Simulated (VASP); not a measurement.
BiBrO, 18 atoms in the cell. The typed cell holds 18 atoms: a = 5.652 Å, b = 8.269 Å, c = 8.937 Å, α = 90.00°, β = 108.43°, γ = 90.00°.  This cell differs from its parent crystal: dynamics (nvt nose hoover) at 1800 K, volume x 1.06, from the last frame before.

- Program: VASP 6.6.1
- Task: single point
- Functional: PBEsol
- Potentials or basis: VASP PAW PBE potentials, release 64 (Bi_d, Br, O)
- Cutoff: 520 eV
- k mesh: 2 × 1 × 2, shifted
- Occupations: fermi-dirac, width 0.1551 eV
- Spin: no spin polarisation
- Dipole correction: no
- Mended: yes
- Further INCAR settings: LREAL = Auto; ALGO = Normal; EDIFF = 1e-06; NBANDS = 99; ISYM = -1

Potentials or basis: VASP PAW PBE potentials, release 64 (Bi_d, Br, O).

Run with:

```sh
$ cat potpaw_PBE.64/Bi_d/POTCAR potpaw_PBE.64/Br/POTCAR potpaw_PBE.64/O/POTCAR > POTCAR
$ mpirun -np 1 vasp_std > vasp.out
```

Hardware: 1 thread of Intel(R) Xeon(R) Platinum 8488C (Sapphire Rapids), with other jobs on the host.

Task: How long does it take, and how much memory?

Result: Wall time 97 s on 1 thread of Intel(R) Xeon(R) Platinum 8488C (Sapphire Rapids), with other jobs on the host, peak memory 0.44 GiB. Counts: scf iterations 15, k points 2.
